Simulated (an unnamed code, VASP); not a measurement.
Y3ScO6 in VASP and in the unnamed code

```
Y Sc O
1.0
     1.81711    1.04911   12.10918
    -1.81711    1.04911   12.10918
     0.00000   -2.09821   12.10918
Y Sc O
3 1 6
Cartesian
  0.0000 0.0000 5.8334
  0.0000 0.0000 11.8201
  0.0000 0.0000 33.0291
  0.0000 0.0000 27.1630
  0.0000 0.0000 3.2442
  0.0000 0.0000 9.3213
  0.0000 0.0000 29.3196
  0.0000 0.0000 35.2943
  0.0000 0.0000 25.1996
  0.0000 0.0000 19.2823
```

Alike in both runs: functional PBE; k mesh 6 × 6 × 6; occupations gaussian, width 0.02 eV; no spin polarisation.

The unnamed code relaxed the structure, and its values are those at the end. VASP's run is a single point on that final structure, the one shown.

|  | VASP | unnamed code |
| --- | --- | --- |
| version | VASP 6.6.1 | unnamed code |
| potentials or method | VASP PAW PBE potentials, release 64 (Y_sv, Sc_sv, O) | scalar-relativistic, plane waves, PAW |
| plane-wave cutoff (eV) | 520 | 420 |
| valence electrons in the cell | 80 | 80 |

```tsv
	VASP	unnamed code	unnamed code less VASP
gap on the k mesh at the Fermi level (eV)	2.96	2.98	+0.024
least direct gap on the mesh (eV)	3.35	3.38	+0.023
pressure (GPa)	0.2	0.0	-0.18
rms of the force components (eV/Å)	0.022	0.001	-0.0209
```

Time and hardware:

- unnamed code: 14 s of wall time on 4 threads of an Arm Neoverse V2, started by `dft run input.yaml --threads 4 --pin off --max-ram 8192MiB --backend cpu --events-out ev --progress --plain --runs-dir out`.

Each time is that of a single run on a host shared with other jobs, which can slow it. The unnamed code's time covers its whole relaxation, of 2 steps. The unnamed code was a development build.
